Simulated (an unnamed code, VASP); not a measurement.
## ZnO: VASP beside the unnamed code

INCAR

```
SYSTEM = ZnO
ALGO     = Normal         ! electronic algorithm
EDIFF    = 1E-6           ! SCF threshold, eV
ENCUT    = 600            ! plane-wave cutoff, eV
GGA      = PE             ! functional
GGA_COMPAT= .FALSE.      
ISIF     = 2              ! what is computed and relaxed
ISMEAR   = 0              ! smearing method
LASPH    = .TRUE.         ! aspherical terms in the spheres
LCHARG   = .FALSE.        ! write CHGCAR
LREAL    = .FALSE.        ! projectors in reciprocal space
LWAVE    = .FALSE.        ! write WAVECAR
NBANDS   = 26             ! bands
NELM     = 120            ! most SCF steps
PREC     = Accurate       ! precision mode
SIGMA    = 0.05           ! smearing width, eV
```

The input KPOINTS:

```
k-points
0
G
  9 9 6
  0 0 0
```

Contents of POSCAR:

```
ZnO
1.0
    3.2797238684      0.0000000000      0.0000000000
   -1.6398619342      2.8403241874      0.0000000000
    0.0000000000      0.0000000000      5.2937796598
Zn O
2 2
Direct
    0.2812862687      0.6666666667      0.0018218637
    0.7187137313      0.3333333333      0.5011413261
    0.3751818745      0.6666666667      0.3743846738
    0.6248181255      0.3333333333      0.8868521364
```

Input for the unnamed code:

```yaml
crystal:
  lattice:
    - [3.2797238684, 0.0, 0.0]
    - [-1.6398619342, 2.8403241874, 0.0]
    - [0.0, 0.0, 5.2937796598]
  atoms:
    - { symbol: Zn, position: [0.2812862687, 0.6666666667, 0.0018218637] }
    - { symbol: Zn, position: [0.7187137313, 0.3333333333, 0.5011413261] }
    - { symbol: O, position: [0.3751818745, 0.6666666667, 0.3743846738] }
    - { symbol: O, position: [0.6248181255, 0.3333333333, 0.8868521364] }
basis:
  ecutwfc: 520.0
kpoints:
  mp_grid: { grid: [9, 9, 6] }
hamiltonian:
  xc: pbe
  pseudopotentials: { kind: paw, paw: { folder: soft_1 } }
scf:
  occupations: { method: gaussian, width: 0.05 }
output:
  forces: true
  stress: true
  eigenvalues: true
```

Change from the starting cell: mode 4 frozen in at -0.171 Å and mode 12 at -0.033 Å (largest displacements).

Alike in both runs: task single point; functional PBE; k mesh 9 × 9 × 6; occupations gaussian, width 0.05 eV; no spin polarisation.

|  | VASP | unnamed code |
| --- | --- | --- |
| version | VASP 6.6.1 | unnamed code |
| potentials or method | VASP PAW PBE potentials, release 64 (Zn, O), cutoff 600 eV | scalar-relativistic, plane waves, PAW |
| valence electrons in the cell | 36 | 36 |

|  | VASP | unnamed code | unnamed code less VASP |
| --- | --- | --- | --- |
| gap on the k mesh at the Fermi level (eV) | 0.70 | 0.71 | +0.013 |
| least direct gap on the mesh (eV) | 0.70 | 0.71 | +0.013 |
| pressure (GPa) | 0.1 | -0.6 | -0.66 |
| traceless stress, the component that is largest in VASP (GPa) | 0.46 | 0.44 | -0.027 |
| rms of the force components (eV/Å) | 0.251 | 0.248 | -0.0033 |

Atom by atom the forces differ by 0.008 eV/Å (rms over components).

Run times:

- unnamed code: 84 s of wall time on 1 thread of an Arm Neoverse N1, started by `dft run input.yaml --threads 1 --pin off --max-ram 2048MiB --backend cpu --events-out ev --progress --plain --runs-dir out`.

Each run was timed once on a shared host, so it is rough. A run may also have computed things that aren't shown. The unnamed code was a development build.
